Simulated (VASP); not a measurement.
A run of VASP 6.6.1 is set up as follows.

The input INCAR:

```
SYSTEM = Fe
PREC = Accurate
ENCUT = 520
EDIFF = 1E-8
ISMEAR = -1
SIGMA = 0.08
LREAL = .FALSE.
LASPH = .TRUE.
NELM = 100
ALGO = Normal
ISIF = 2
LWAVE = .FALSE.
LCHARG = .FALSE.
GGA = PE
LEFG = .TRUE.
NBANDS = 15
```

KPOINTS

```
Automatic mesh
0
G
  17 17 10
  0 0 0
```

POSCAR

```
Fe
1.0
    2.4502783040      0.0000000000      0.0000000000
   -1.2251391520      2.1220032576      0.0000000000
    0.0000000000      0.0000000000      3.8673784861
Fe
2
Direct
    0.3333333333      0.6666666667      0.2500000000
    0.6666666667      0.3333333333      0.7500000000
```

Potentials or basis: VASP PAW PBE potentials, release 64 (Fe).

Launch:

```console
$ cat potpaw_PBE.64/Fe/POTCAR > POTCAR
$ mpirun -np 1 vasp_std > vasp.out
```

**Question.** Estimate the pressure.

**Answer.** 3.8 GPa.

**Question.** Predict the band gap on the k mesh.

**Answer.** Zero (band 8 reaches 7.91 eV, above the bottom of band 9 at 6.06 eV).

Electric field gradients, principal values (V/Å²):
```tsv
atom	least	middle	greatest (by size)
1 Fe	3.766	3.767	-7.534
2 Fe	3.766	3.767	-7.534
```

Caveat: without QUAD_EFG the Cq values of the log hold for a quadrupole moment of 1 mb, not for the nuclei; the run has no spin polarisation. Spin polarisation is off, so any magnetic state and its effect on volume and gap are missing.

Timing: the VASP run behind this (2 atoms in its input) took 38 s of wall time on one MPI rank of AMD EPYC 7R13 (Zen 3). The host was shared with other jobs, which can slow a run.
